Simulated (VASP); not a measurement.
# Mo (Fm-3m) in VASP: notebook

Mo is run at these levels: PBE; tasks: electric field gradients.

All numbers are computed with VASP 6.6.1; they aren't measurements. Logs are shortened: lines on timing, memory, paths and dates and some standing lists are left out, and cuts for length are marked.

**1. The cell of the first run**

Symmetry: Fm-3m, No. 225, cubic system. The conventional cell has a = 4.029 Å, b = 4.029 Å, c = 4.029 Å, α = 90.00°, β = 90.00°, γ = 90.00°. Mo (site symmetry m-3m) has 12 Mo at 2.85 Å within 3.8 Å.

**2. Electric field gradients, PBE (volume scaled by 1.02)**

Contents of INCAR:

```
PREC = Accurate
ENCUT = 520
EDIFF = 1E-8
ISMEAR = -1
SIGMA = 0.05
LREAL = False
LASPH = True
NELM = 100
ALGO = Normal
ISIF = 2
LWAVE = False
LCHARG = False
GGA = PE
LEFG = True
NBANDS = 13
```

Contents of KPOINTS:

```
regular mesh
0
Gamma
  18 18 18
```

Contents of POSCAR:

```
Mo
1.0
    0.0000000000      2.0143006544      2.0143006544
    2.0143006544      0.0000000000      2.0143006544
    2.0143006544      2.0143006544      0.0000000000
Mo
1
Direct
    0.0000000000      0.0000000000      0.0000000000
```

Potentials or basis: VASP PAW PBE potentials, release 64 (Mo_sv).

Launch:

```
$ cat potpaw_PBE.64/Mo_sv/POTCAR > POTCAR
$ mpirun -np 1 vasp_std > vasp.out
```

OUTCAR:

```text
PREC = Accurate
   ENCUT = 520
   EDIFF = 1E-8
   ISMEAR = -1
   LREAL = False
   LASPH = True
   NELM = 100
   ISIF = 2
   GGA = PE

 ion  position               nearest neighbor table
   1  0.000  0.000  0.000-

  LATTYP: Found a face centered cubic cell.
 ALAT       =     4.0286013088

  Lattice vectors:

 A1 = (   0.0000000000,   2.0143006544,   2.0143006544)
 A2 = (   2.0143006544,   0.0000000000,   2.0143006544)
 A3 = (   2.0143006544,   2.0143006544,   0.0000000000)

Analysis of symmetry for initial positions (statically):
=====================================================================
 Subroutine PRICEL returns:
 Original cell was already a primitive cell.

 Routine SETGRP: Setting up the symmetry group for a
 face centered cubic supercell.

 Subroutine GETGRP returns: Found 48 space group operations
 (whereof 48 operations were pure point group operations)
 out of a pool of 48 trial point group operations.

The static configuration has the point symmetry O_h .

Analysis of symmetry for dynamics (positions and initial velocities):
=====================================================================
 Subroutine PRICEL returns:
 Original cell was already a primitive cell.

 Routine SETGRP: Setting up the symmetry group for a
 face centered cubic supercell.

 Subroutine GETGRP returns: Found 48 space group operations
 (whereof 48 operations were pure point group operations)
 out of a pool of 48 trial point group operations.

The dynamic configuration has the point symmetry O_h .

 Subroutine INISYM returns: Found 48 space group operations
 (whereof 48 operations are pure point group operations),
 and found     1 'primitive' translations

----------------------------------------------------------------------------------------

                                     Primitive cell

  volume of cell :      16.3457

  direct lattice vectors                    reciprocal lattice vectors
     0.000000000  2.014300654  2.014300654    -0.248225109  0.248225109  0.248225109
     2.014300654  0.000000000  2.014300654     0.248225109 -0.248225109  0.248225109
     2.014300654  2.014300654  0.000000000     0.248225109  0.248225109 -0.248225109

  length of vectors
     2.848651304  2.848651304  2.848651304     0.429938501  0.429938501  0.429938501

  position of ions in fractional coordinates (direct lattice)
     0.000000000  0.000000000  0.000000000

  ion indices of the primitive-cell ions
   primitive index   ion index
                 1           1

----------------------------------------------------------------------------------------

 KPOINTS: regular mesh

Automatic generation of k-mesh.
 Grid dimensions read from file:
 generate k-points for:   18   18   18

 Generating k-lattice:

  Cartesian coordinates                     Fractional coordinates (reciprocal lattice)
    -0.013790284  0.013790284  0.013790284     0.055555556  0.000000000  0.000000000
     0.013790284 -0.013790284  0.013790284     0.000000000  0.055555556  0.000000000
     0.013790284  0.013790284 -0.013790284     0.000000000  0.000000000  0.055555556

  Length of vectors
     0.023885472  0.023885472  0.023885472

  Shift w.r.t. Gamma in fractional coordinates (k-lattice)
     0.000000000  0.000000000  0.000000000

 Subroutine IBZKPT returns following result:
 ===========================================

 Found    195 irreducible k-points:

 Following reciprocal coordinates:
            Coordinates               Weight
  0.000000  0.000000  0.000000      1.000000
  0.055556  0.000000  0.000000      8.000000
  0.111111  0.000000  0.000000      8.000000
  0.166667  0.000000  0.000000      8.000000
  0.222222  0.000000  0.000000      8.000000
  0.277778  0.000000  0.000000      8.000000
[... 16 lines left out ...]
 -0.277778  0.055556  0.000000     24.000000
 -0.222222  0.055556  0.000000     24.000000
 [... further k-points ...]
   k-points           NKPTS =    195   k-points in BZ     NKDIM =    195   number of bands    NBANDS=     13
   number of dos      NEDOS =    301   number of ions     NIONS =      1
   total plane-waves  NPLWV =  13824
   dimension x,y,z NGX =    24 NGY =   24 NGZ =   24
   dimension x,y,z NGXF=    48 NGYF=   48 NGZF=   48
   ions per type =               1
   NGX,Y,Z   is equivalent  to a cutoff of  14.01, 14.01, 14.01 a.u.
   NGXF,Y,Z  is equivalent  to a cutoff of  28.01, 28.01, 28.01 a.u.
 SYSTEM =  unknown system
   PREC   = accura    normal or accurate (medium, high low for compatibility)
   ISTART =      0    job   : 0-new  1-cont  2-samecut
   ICHARG =      2    charge: 1-file 2-atom 10-const
   ISPIN  =      1    spin polarized calculation?
   LNONCOLLINEAR =      F non collinear calculations
   LSORBIT =      F    spin-orbit coupling
   LASPH  =      T    aspherical Exc in radial PAW
   ENCUT  =  520.0 eV  38.22 Ry    6.18 a.u.   5.30  5.30  5.30*2*pi/ulx,y,z
   NELM   =    100;   NELMIN=  2; NELMDL= -5     # of ELM steps
   EDIFF  = 0.1E-07   stopping-criterion for ELM
   LREAL  =      F    real-space projection
   EDIFFG = 0.1E-06   stopping-criterion for IOM
   NSW    =      0    number of steps for IOM
   IBRION =     -1    ionic relax: 0-MD 1-quasi-New 2-CG
   NFREE  =      0    steps in history (QN), initial steepest desc. (CG)
   ISIF   =      2    stress and relaxation
   ISYM   =      2    0-nonsym 1-usesym 2-fastsym
   POTIM  = 0.5000    time-step for ionic-motion
   TEBEG  =    0.0;   TEEND  =   0.0 temperature during run
   PSTRESS=    0.0 pullay stress
   NELECT =      14.0000    total number of electrons
   NUPDOWN=      -1.0000    fix difference up-down
   EMIN   =  10.00;   EMAX   =-10.00  energy-range for DOS
   EFERMI =   0.00;   METHOD = LEGACY
   ISMEAR =    -1;   SIGMA  =   0.05  broadening in eV -4-tet -1-fermi 0-gaus
   EFERMI_NEDOS =   21; number of points for ismear=-14 and -15
   IALGO  =     38    algorithm
   IMIX   =      4    mixing-type and parameters
     AMIX     =   0.40;   BMIX     =  1.00
     AMIX_MAG =   1.60;   BMIX_MAG =  1.00
  volume/ion in A,a.u.               =      16.35       110.31
  Fermi-wavevector in a.u.,A,eV,Ry     =   1.554712  2.937979 32.887032  2.417129
  Thomas-Fermi vector in A             =   2.658758
   LORBIT       =      0    0 simple, 1 ext, 2 COOP (PROOUT), +10 PAW based schemes
   GGA     = PE    functional components
   LHFCALC =     F    Hartree Fock is set to
   AEXX    =    0.0000 exact exchange contribution
   IVDW    =     0    specifies the selected vdW correction
   LEPSILON=     F    determine dielectric tensor
   LRPA    =     F    only Hartree local field effects (RPA)
 non-spin polarized calculation
  energy-cutoff  :      520.00
  volume of cell :       16.35
 maximum number of plane-waves:       459
 NGX is ok and might be reduce to    24
   NGX = 11   NGY = 11   NGZ = 11

 number of electron      14.0000001 magnetization

 Free energy of the ion-electron system (eV)
  ---------------------------------------------------
  ext. energy  EPLUGINS =         0.00000000
  ---------------------------------------------------
  free energy    TOTEN  =       -10.51466852 eV

  energy without entropy =      -10.50412752  energy(sigma->0) =      -10.50939802

 E-fermi :  11.4726     XC(G=0): -13.1219

 val. band max:       11.4638421621   @ k =  -0.3333   0.1667   0.0000
 cond. band min:      11.4814466174   @ k =   0.3333   0.1111   0.0000
 fundamental gap:      0.0176044553
 Fermi energy:        11.4726045926

 k-point     1 :       0.0000    0.0000    0.0000
  band No.  band energies     occupation
      1     -49.2403      2.00000
      2     -22.6245      2.00000
      3     -22.6245      2.00000
      4     -22.6245      2.00000
      5       4.8090      2.00000
      6      10.7984      2.00000
      7      10.7984      2.00000
      8      10.7984      2.00000
      9      13.3972      0.00000
     10      13.3972      0.00000
     11      24.5685      0.00000
     12      29.7276      0.00000
     13      29.7276      0.00000

 k-point     2 :       0.0556    0.0000    0.0000
  band No.  band energies     occupation
      1     -49.2341      2.00000
      2     -22.6636      2.00000
      3     -22.6294      2.00000
      4     -22.6294      2.00000
      5       4.9327      2.00000
      6      10.7141      2.00000
      7      10.8545      1.99999
      8      10.8545      1.99999
      9      13.3522      0.00000
     10      13.3522      0.00000
     11      24.8055      0.00000
[... 339 lines left out ...]
 k-point    24 :      -0.2222    0.0556    0.0000
  band No.  band energies     occupation
      1     -49.1397      2.00000
      2     -23.2208      2.00000
      3     -22.7416      2.00000
      4     -22.6875      2.00000
      5       6.6795      2.00000
      6      10.0506      2.00000
      7      11.1815      1.99410
      8      11.2861      1.95314
      9      13.0426      0.00000
     10      13.9014      0.00000
     11      25.3402      0.00000
     12      27.7696      0.00000
     13      32.3508      0.00000

 [... further k-points ...]
[... 5 lines left out ...]
  --------------------------------------------------------------------------------------
  -------------------------------------------------------------------------------------
  Total       -0.4184757     -0.4184757     -0.4184757      0.0000000      0.0000000      0.0000000
  in kB      -41.0183309    -41.0183309    -41.0183309      0.0000000      0.0000000      0.0000000
  external PRESSURE =     -41.0183309 kB  Pullay stress =       0.0000000 kB

 VOLUME and BASIS-vectors are now :
 -----------------------------------------------------------------------------
  energy-cutoff  :      520.00
  volume of cell :       16.35
      direct lattice vectors                 reciprocal lattice vectors
     0.000000000  2.014300654  2.014300654    -0.248225109  0.248225109  0.248225109
     2.014300654  0.000000000  2.014300654     0.248225109 -0.248225109  0.248225109
     2.014300654  2.014300654  0.000000000     0.248225109  0.248225109 -0.248225109

 POSITION                                       TOTAL-FORCE (eV/Angst)
 -----------------------------------------------------------------------------------
      0.00000      0.00000      0.00000        -0.000000     -0.000000     -0.000000
 -----------------------------------------------------------------------------------
    total drift:                                0.000000     -0.000000     -0.000000

  FREE ENERGIE OF THE ION-ELECTRON SYSTEM (eV)
  ---------------------------------------------------
  free  energy   TOTEN  =       -10.5146685154 eV

  energy  without entropy=      -10.5041275191  energy(sigma->0) =      -10.50939802

 Electric field gradients (V/A^2)
---------------------------------------------------------------------
 ion       V_xx      V_yy      V_zz      V_xy      V_xz      V_yz
---------------------------------------------------------------------
   1       0.000    -0.000    -0.000     0.000     0.000     0.000
---------------------------------------------------------------------

 Electric field gradients after diagonalization (V/A^2)
 (convention: |V_zz| > |V_xx| > |V_yy|)
----------------------------------------------------------------------
 ion       V_xx      V_yy      V_zz     asymmetry (V_yy - V_xx)/ V_zz
----------------------------------------------------------------------
   1      -0.000    -0.000     0.000       0.000
----------------------------------------------------------------------

           NMR quadrupolar parameters

 Cq : quadrupolar parameter    Cq=e*Q*V_zz/h
 eta: asymmetry parameters     (V_yy - V_xx)/ V_zz
 Q  : nuclear electric quadrupole moment in mb (millibarn)
----------------------------------------------------------------------
 ion       Cq(MHz)       eta       Q (mb)
----------------------------------------------------------------------
   1       0.000       0.000       1.000
----------------------------------------------------------------------
```

Run time: 1.9 min. Hardware: 1 thread of AMD EPYC 7R13, shared host; peak memory 0.14 GiB.

What came out:

```
Free energy            : -10.5147 eV
Pressure               : -4.1 GPa
Band gap on the k mesh : zero (band 7 reaches 15.35 eV, above the bottom of band 8 at 10.80 eV)
```

Levels at points of the mesh, in eV from the Fermi level:
```csv
k point,band 4,band 5,band 6,band 7,band 8,band 9,band 10,band 11
"(0.00, 0.00, 0.00)",-34.10,-6.66,-0.67,-0.67,-0.67,1.92,1.92,13.10
"(0.50, 0.00, 0.00)",-34.26,-4.50,-0.85,-0.85,1.49,3.92,3.92,10.82
"(0.50, 0.50, 0.00)",-34.53,-4.81,-4.14,3.88,3.92,4.49,4.49,12.32
```

Caveat: without QUAD_EFG the Cq values of the log hold for a quadrupole moment of 1 mb, not for the nuclei.

[end of part 1 of 2]
